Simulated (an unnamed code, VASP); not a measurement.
## Ni2SbTe in VASP and in the unnamed code

```
Te Sb Ni
1.0
     3.96562    0.00000    0.00000
    -1.98281    3.43433    0.00000
     0.00000    0.00000    5.20348
Te Sb Ni
1 1 2
Direct
  0.33333 0.66667 0.00000
  0.66667 0.33333 0.50000
  0.00000 0.00000 0.25318
  0.00000 0.00000 0.74682
```

Alike in both runs: task single point; functional PBE; k mesh 8 × 8 × 5; occupations fermi-dirac, width 0.05 eV; collinear spin.

|  | VASP | unnamed code |
| --- | --- | --- |
| version | VASP 6.6.1 | unnamed code |
| potentials or method | VASP PAW PBE potentials, release 64 (Te, Sb, Ni) | unnamed-code PAW |
| plane-wave cutoff (eV) | 600 | 420 |
| valence electrons in the cell | 31 | 67 |

|  | VASP | unnamed code | unnamed code less VASP |
| --- | --- | --- | --- |
| gap on the k mesh at the Fermi level (eV) | none | none | - |
| pressure (GPa) | 2.7 | 2.8 | +0.11 |
| traceless stress, the component that is largest in VASP (GPa) | -0.54 | -0.60 | -0.052 |
| rms of the force components (eV/Å) | 0.006 | 0.006 | +0.0004 |
| net moment per atom (μB) | 0.00 | 0.00 | 0.000 |

Atom by atom the forces differ by 0.000 eV/Å (rms over components). A gap of «none» marks a metal or a gap that the smearing closes. With one functional, cell and mesh, what is left measures potentials, basis and numerics. VASP's potentials hold 31 valence electrons a cell and the unnamed code's 67, so a difference there can come from the potentials and not from the codes.

Spin-orbit coupling is off throughout.

How long it took:

- unnamed code: 18 s of wall time on 2 threads of an Arm Neoverse V2, started by `dft run input.yaml --threads 2 --pin off --max-ram 5632MiB --backend cpu --events-out ev --progress --plain --runs-dir out`.

Each time is that of a single run on a shared host, so it is rough. A time includes anything else that the run computed. The unnamed code was a development build.
